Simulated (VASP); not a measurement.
# HfO2 in VASP: further runs, part 2 of 2

VASP 6.6.1. Earlier steps stand in the parts before.

## 3. Single point, PBE

File INCAR:

```
PREC = Accurate
ENCUT = 520
EDIFF = 1E-6
ISMEAR = 0
SIGMA = 0.01
LREAL = False
LASPH = True
NELM = 80
ALGO = Normal
ISIF = 2
LWAVE = False
LCHARG = True
LDIPOL = True
IDIPOL = 3
DIPOL = 0.5 0.5 0.307
GGA = PE
LELF = True
LVHAR = True
LVACPOTAV = True
NBANDS = 18
```

File KPOINTS:

```
regular mesh
0
Gamma
  9 9 1
```

File POSCAR:

```
HfO2
1.0
    3.2321282090      0.0000000000      0.0000000000
   -1.6160641045      2.7991051373      0.0000000000
    0.0000000000      0.0000000000     29.2760023432
Hf O
1 2
Direct
    0.0000000000      0.0000000000      0.3074190217
    0.3333333333      0.6666666667      0.3401968220
    0.6666666667      0.3333333333      0.2746412214
```

Potentials or basis: VASP PAW PBE potentials, release 64 (Hf_pv, O).

The run is started by

```
$ cat potpaw_PBE.64/Hf_pv/POTCAR potpaw_PBE.64/O/POTCAR > POTCAR
$ mpirun -np 1 vasp_std > vasp.out
```

OUTCAR:

```text
PREC = Accurate
   ENCUT = 520
   EDIFF = 1E-6
   ISMEAR = 0
   LREAL = False
   LASPH = True
   NELM = 80
   ISIF = 2
   GGA = PE

 ion  position               nearest neighbor table
   1  0.000  0.000  0.307-   3 2.10   2 2.10   3 2.10   2 2.10   3 2.10   2 2.10
   2  0.333  0.667  0.340-   1 2.10   1 2.10   1 2.10
   3  0.667  0.333  0.275-   1 2.10   1 2.10   1 2.10

  LATTYP: Found a hexagonal cell.
 ALAT       =     3.2321282090
 C/A-ratio  =     9.0578097310

  Lattice vectors:

 A1 = (   3.2321282090,   0.0000000000,   0.0000000000)
 A2 = (  -1.6160641045,   2.7991051373,   0.0000000000)
 A3 = (   0.0000000000,   0.0000000000,  29.2760023432)

Analysis of symmetry for initial positions (statically):
=====================================================================
 Subroutine PRICEL returns:
 Original cell was already a primitive cell.

 Routine SETGRP: Setting up the symmetry group for a
 hexagonal supercell.

 Subroutine GETGRP returns: Found 12 space group operations
 (whereof  6 operations were pure point group operations)
 out of a pool of 24 trial point group operations.

The static configuration has the point symmetry C_3v.
 The point group associated with its full space group is D_3d.

Analysis of symmetry for dynamics (positions and initial velocities):
=====================================================================
 Subroutine PRICEL returns:
 Original cell was already a primitive cell.

 Routine SETGRP: Setting up the symmetry group for a
 hexagonal supercell.

 Subroutine GETGRP returns: Found 12 space group operations
 (whereof  6 operations were pure point group operations)
 out of a pool of 24 trial point group operations.

The dynamic configuration has the point symmetry C_3v.
 The point group associated with its full space group is D_3d.

 Subroutine INISYM returns: Found 12 space group operations
 (whereof  6 operations are pure point group operations),
 and found     1 'primitive' translations

----------------------------------------------------------------------------------------

                                     Primitive cell

  volume of cell :     264.8619

  direct lattice vectors                    reciprocal lattice vectors
     3.232128209  0.000000000  0.000000000     0.309393667  0.178628517  0.000000000
    -1.616064104  2.799105137  0.000000000     0.000000000  0.357257034  0.000000000
     0.000000000  0.000000000 29.276002343     0.000000000  0.000000000  0.034157669

  length of vectors
     3.232128209  3.232128209 29.276002343     0.357257034  0.357257034  0.034157669

  position of ions in fractional coordinates (direct lattice)
     0.000000000  0.000000000  0.307419022
     0.333333333  0.666666667  0.340196822
     0.666666667  0.333333333  0.274641221

  ion indices of the primitive-cell ions
   primitive index   ion index
                 1           1
                 2           2
                 3           3

----------------------------------------------------------------------------------------

 KPOINTS: regular mesh

[... 26 lines left out ...]
  0.222222 -0.000000  0.000000      6.000000
  0.333333 -0.000000  0.000000      6.000000
  0.444444 -0.000000  0.000000      6.000000
  0.111111  0.111111  0.000000      6.000000
  0.222222  0.111111  0.000000     12.000000
  0.333333  0.111111  0.000000     12.000000
  0.444444  0.111111  0.000000      6.000000
  0.222222  0.222222  0.000000      6.000000
  0.333333  0.222222  0.000000     12.000000
  0.333333  0.333333  0.000000      2.000000
   k-points           NKPTS =     12   k-points in BZ     NKDIM =     12   number of bands    NBANDS=     18
   number of dos      NEDOS =    301   number of ions     NIONS =      3
   total plane-waves  NPLWV = 129024
   dimension x,y,z NGX =    24 NGY =   24 NGZ =  224
   dimension x,y,z NGXF=    48 NGYF=   48 NGZF=  448
   ions per type =               1   2
   NGX,Y,Z   is equivalent  to a cutoff of  12.34, 12.34, 12.72 a.u.
   NGXF,Y,Z  is equivalent  to a cutoff of  24.69, 24.69, 25.44 a.u.
 SYSTEM =  unknown system
   PREC   = accura    normal or accurate (medium, high low for compatibility)
   ISTART =      0    job   : 0-new  1-cont  2-samecut
   ICHARG =      2    charge: 1-file 2-atom 10-const
   ISPIN  =      1    spin polarized calculation?
   LNONCOLLINEAR =      F non collinear calculations
   LSORBIT =      F    spin-orbit coupling
   LASPH  =      T    aspherical Exc in radial PAW
   ENCUT  =  520.0 eV  38.22 Ry    6.18 a.u.   6.01  6.01 54.43*2*pi/ulx,y,z
   NELM   =     80;   NELMIN=  2; NELMDL= -5     # of ELM steps
   EDIFF  = 0.1E-05   stopping-criterion for ELM
   LREAL  =      F    real-space projection
   EDIFFG = 0.1E-04   stopping-criterion for IOM
   NSW    =      0    number of steps for IOM
   IBRION =     -1    ionic relax: 0-MD 1-quasi-New 2-CG
   NFREE  =      0    steps in history (QN), initial steepest desc. (CG)
   ISIF   =      2    stress and relaxation
   ISYM   =      2    0-nonsym 1-usesym 2-fastsym
   POTIM  = 0.5000    time-step for ionic-motion
   TEBEG  =    0.0;   TEEND  =   0.0 temperature during run
   PSTRESS=    0.0 pullay stress
   NELECT =      22.0000    total number of electrons
   NUPDOWN=      -1.0000    fix difference up-down
   EMIN   =  10.00;   EMAX   =-10.00  energy-range for DOS
   EFERMI =   0.00;   METHOD = LEGACY
   ISMEAR =     0;   SIGMA  =   0.01  broadening in eV -4-tet -1-fermi 0-gaus
   EFERMI_NEDOS =   21; number of points for ismear=-14 and -15
   IALGO  =     38    algorithm
   IMIX   =      4    mixing-type and parameters
     AMIX     =   0.40;   BMIX     =  1.00
     AMIX_MAG =   1.60;   BMIX_MAG =  1.00
  volume/ion in A,a.u.               =      88.29       595.79
  Fermi-wavevector in a.u.,A,eV,Ry     =   0.714292  1.349816  6.941873  0.510213
  Thomas-Fermi vector in A             =   1.802154
   LORBIT       =      0    0 simple, 1 ext, 2 COOP (PROOUT), +10 PAW based schemes
   GGA     = PE    functional components
   LHFCALC =     F    Hartree Fock is set to
   AEXX    =    0.0000 exact exchange contribution
   IVDW    =     0    specifies the selected vdW correction
   LEPSILON=     F    determine dielectric tensor
   LRPA    =     F    only Hartree local field effects (RPA)
 non-spin polarized calculation
 Gauss-broadening in eV      SIGMA  =   0.01
  energy-cutoff  :      520.00
  volume of cell :      264.86
 maximum number of plane-waves:      7236
   NGX = 13   NGY = 13   NGZ =109

 dipolmoment           0.000000      0.000000     -0.000002 electrons x Angstroem

 number of electron      22.0000009 magnetization

 dipolmoment           0.000000      0.000000      0.000003 electrons x Angstroem

 Free energy of the ion-electron system (eV)
  ---------------------------------------------------
  ext. energy  EPLUGINS =         0.00000000
  ---------------------------------------------------
  free energy    TOTEN  =       -29.83701338 eV

  energy without entropy =      -29.83701338  energy(sigma->0) =      -29.83701338

 E-fermi :  -6.4494     XC(G=0):  -1.9164

 val. band max:       -6.5172458930   @ k =   0.2222   0.1111   0.0000
 cond. band min:      -1.5341563538   @ k =   0.4444  -0.0000   0.0000
 fundamental gap:      4.9830895391
 Fermi energy:        -6.4494073480

 k-point     1 :       0.0000    0.0000    0.0000
  band No.  band energies     occupation
      1     -35.5163      2.00000
      2     -35.0336      2.00000
      3     -35.0336      2.00000
      4     -23.6300      2.00000
      5     -21.7047      2.00000
      6     -10.1267      2.00000
[... 229 lines left out ...]
      5     -22.2440      2.00000
      6      -9.4414      2.00000
[... 10 lines left out ...]
     17       5.5512      0.00000
     18       6.3782      0.00000

------------------------ aborting loop because EDIFF is reached ----------------------------------------

  FORCE on cell =-STRESS in cart. coord.  units (eV):
  Direction    XX          YY          ZZ          XY          YZ          ZX
  --------------------------------------------------------------------------------------
  -------------------------------------------------------------------------------------
  Total        0.4562294      0.4562294      0.2181053      0.0000000      0.0000000     -0.0000000
  in kB        2.7597790      2.7597790      1.3193413      0.0000000      0.0000000     -0.0000000
  external PRESSURE =       2.2796331 kB  Pullay stress =       0.0000000 kB

 VOLUME and BASIS-vectors are now :
 -----------------------------------------------------------------------------
  energy-cutoff  :      520.00
  volume of cell :      264.86
      direct lattice vectors                 reciprocal lattice vectors
     3.232128209  0.000000000  0.000000000     0.309393667  0.178628517  0.000000000
    -1.616064104  2.799105137  0.000000000     0.000000000  0.357257034  0.000000000
     0.000000000  0.000000000 29.276002343     0.000000000  0.000000000  0.034157669

 POSITION                                       TOTAL-FORCE (eV/Angst)
 -----------------------------------------------------------------------------------
      0.00000      0.00000      9.00000        -0.000000     -0.000000      0.000000
     -0.00000      1.86607      9.95960        -0.000000      0.000000      0.138330
      1.61606      0.93304      8.04040         0.000000     -0.000000     -0.138330
 -----------------------------------------------------------------------------------
    total drift:                                0.000000      0.000000      0.000049

  FREE ENERGIE OF THE ION-ELECTRON SYSTEM (eV)
  ---------------------------------------------------
  free  energy   TOTEN  =       -29.8370133812 eV

  energy  without entropy=      -29.8370133812  energy(sigma->0) =      -29.83701338

 vacuum level on the upper side and lower side of the slab         1.371         1.371
```

stdout:

```text
POSCAR found type information on POSCAR HfO
 POSCAR found :  2 types and       3 ions
 scaLAPACK will be used
 LDA part: xc-table for (Slater+PW92), standard interpolation
 POSCAR, INCAR and KPOINTS ok, starting setup
 FFT: planning ... GRIDC
 FFT: planning ... GRID_SOFT
 FFT: planning ... GRID
 WAVECAR not read
 entering main loop
 -----------------------------------------------------------------------------
|                                                                             |
|           W    W    AA    RRRRR   N    N  II  N    N   GGGG   !!!           |
|           W    W   A  A   R    R  NN   N  II  NN   N  G    G  !!!           |
|           W    W  A    A  R    R  N N  N  II  N N  N  G       !!!           |
|           W WW W  AAAAAA  RRRRR   N  N N  II  N  N N  G  GGG   !            |
|           WW  WW  A    A  R   R   N   NN  II  N   NN  G    G                |
|           W    W  A    A  R    R  N    N  II  N    N   GGGG   !!!           |
|                                                                             |
|     Did not find any points to average over, which means that no vacuum     |
|     field-free region was found. Please increase the size of  your cell     |
|     in the dimension of the dipole correction to obtain accurate            |
|     workfunction values.                                                    |
|                                                                             |
 -----------------------------------------------------------------------------
```

Run time: 46 s. Hardware: 1 thread of Intel Xeon 6975P-C (Granite Rapids), shared host; peak memory 0.35 GiB.

Results:

* Free energy: -29.8370 eV
* Largest force: 0.138 eV/Å
* Band gap on the k mesh: 4.98 eV (least direct gap 5.18 eV)

Forces on the atoms (eV/Å):
```
Hf   0.000  0.000  0.000
O    0.000  0.000  0.138
O    0.000  0.000 -0.138
```

Caveat: spin-orbit coupling is left out, which moves the levels of the heavy elements.

## 4. Single point, r2SCAN

POSCAR is that of step 3.

File INCAR.step1:

```
SYSTEM = HfO2
PREC = Accurate
ENCUT = 520
ISMEAR = 0
SIGMA = 0.01
LREAL = .False.
LASPH = .True.
NELM = 80
LDIPOL = .True.
IDIPOL = 3
DIPOL = 0.5 0.5 0.307
NBANDS = 18
GGA = PE
ALGO = Normal
EDIFF = 1E-4
LWAVE = .True.
LCHARG = .False.
```

File INCAR.step2:

```
SYSTEM = HfO2
PREC = Accurate
ENCUT = 520
EDIFF = 1E-7
ISMEAR = 0
SIGMA = 0.01
LREAL = .False.
LASPH = .True.
NELM = 80
ALGO = Normal
ISIF = 2
LWAVE = .False.
LCHARG = .True.
LDIPOL = .True.
IDIPOL = 3
DIPOL = 0.5 0.5 0.307
METAGGA = R2SCAN
LMIXTAU = .True.
LELF = .True.
LVHAR = .True.
LVACPOTAV = .True.
NBANDS = 18
ISTART = 1
```

File KPOINTS:

```
regular mesh
0
Gamma
  9 9 1
  0 0 0
```

The run is started by

```
$ cat potpaw_PBE.64/Hf_pv/POTCAR potpaw_PBE.64/O/POTCAR > POTCAR
$ cp INCAR.step1 INCAR
$ mpirun -np 1 vasp_std > vasp.out
$ cp INCAR.step2 INCAR
$ mpirun -np 1 vasp_std > vasp.out
```

Wall time 3.5 min (1 thread of Intel Xeon 6975P-C (Granite Rapids), shared host); peak memory 0.42 GiB.

The run converged. Its results:

```yaml
Free_energy: -67.8935 eV
Largest_force: 0.216 eV/Å
Band_gap_on_the_k_mesh: 5.53 eV (least direct gap 5.73 eV)
Ionisation_potential_of_the_upper_face: 8.29 eV
```

Forces in eV/Å, atoms in the order of the input:
```
Hf   0.000  0.000  0.000
O    0.000  0.000 -0.216
O    0.000  0.000  0.216
```

Levels at points of the mesh, in eV from the valence-band top:
| k point | band 8 | band 9 | band 10 | band 11 | band 12 | band 13 | band 14 | band 15 |
| --- | --- | --- | --- | --- | --- | --- | --- | --- |
| (0.00, 0.00, 0.00) | -3.23 | -0.63 | -0.25 | -0.25 | 5.76 | 5.76 | 6.36 | 8.14 |

Caveat: the PAW data sets were made with another functional, which shifts forces and pressure a little; spin-orbit coupling is left out, which moves the levels of the heavy elements.
